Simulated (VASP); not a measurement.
## Se: single point with PBE

The system is Se.

```
CELL_PARAMETERS angstrom
4.66534 0.00000 0.00000
-2.33267 4.04030 0.00000
0.00000 0.00000 5.03105
ATOMIC_POSITIONS crystal
Se 0.21112 0.00000 0.33333
Se 0.00000 0.21112 0.66667
Se 0.78888 0.78888 0.00000
```

```json
{"Program": "VASP 6.6.1", "Task": "single point", "Functional": "PBE", "Potentials or basis": "VASP PAW PBE potentials, release 64 (Se)", "Cutoff": "520 eV", "k mesh": "6 × 6 × 6", "Occupations": "gaussian, width 0.02 eV", "Spin": "no spin polarisation", "Dipole correction": "no", "Further INCAR settings": "ALGO = Normal; EDIFF = 1e-06; NBANDS = 16"}
```

- Pressure: -0.1 GPa
- Largest force: 0.036 eV/Å
- Band gap on the k mesh: 1.15 eV (least direct gap 1.39 eV)

Forces in eV/Å, atoms in the order of the input:
```
Se   0.036  0.000  0.000
Se  -0.018  0.031  0.000
Se  -0.018 -0.031  0.000
```

Levels at points of the mesh, in eV from the valence-band top:
```
           k point  band 7  band 8  band 9  band 10  band 11  band 12
(0.00, 0.00, 0.00)   -1.84   -1.84   -0.28     2.09     2.09     2.45
(0.50, 0.00, 0.00)   -2.42   -1.73   -0.77     2.14     2.58     3.77
(0.00, 0.00, 0.50)   -1.22   -1.22   -0.83     1.45     1.54     1.54
(0.50, 0.00, 0.50)   -1.35   -0.95    0.00     1.58     2.62     3.03
```

Run time: 39 s on 1 thread of Intel(R) Xeon(R) Platinum 8488C (Sapphire Rapids), with other jobs on the host, peak memory 0.22 GiB.

A k mesh can miss the band edges.
